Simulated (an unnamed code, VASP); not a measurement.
**CdTe in VASP and in the unnamed code**

```
Cd Te
1.0
     0.00000    3.20500    3.20500
     3.20500    0.00000    3.20500
     3.20500    3.20500    0.00000
Cd Te
1 1
Direct
  0.00000 0.00000 0.00000
  0.25000 0.25000 0.25000
```

Alike in both runs: task single point; functional PBE; k mesh 10 × 10 × 10; occupations gaussian, width 0.05 eV; no spin polarisation.

|  | VASP | unnamed code |
| --- | --- | --- |
| version | VASP 6.6.1 | unnamed code |
| potentials or method | VASP PAW PBE potentials, release 64 (Cd, Te) | scalar-relativistic, plane waves, PAW |
| plane-wave cutoff (eV) | 500 | 420 |
| valence electrons in the cell | 18 | 36 |

```csv
,VASP,unnamed code,unnamed code less VASP
gap on the k mesh at the Fermi level (eV),0.87,0.87,0.000
least direct gap on the mesh (eV),0.87,0.87,0.000
pressure (GPa),4.4,4.2,-0.15
```

The functional is the same, so the differences come from potentials, cutoffs and numerics. VASP's potentials hold 18 valence electrons a cell and the unnamed code's 36, so a difference there can come from the potentials and not from the codes.

Neither program's run includes spin-orbit coupling.

Cost of the runs:

- unnamed code: 2.6 s of wall time on 1 thread of an Intel Xeon 6975P-C (Granite Rapids), started by `dft run input.yaml --threads 1 --pin off --max-ram 2560MiB --backend cpu --events-out ev --progress --plain --runs-dir out`.

Each run was timed once on a shared host, so it is rough. A time includes anything else that the run computed. The unnamed code was a development build.
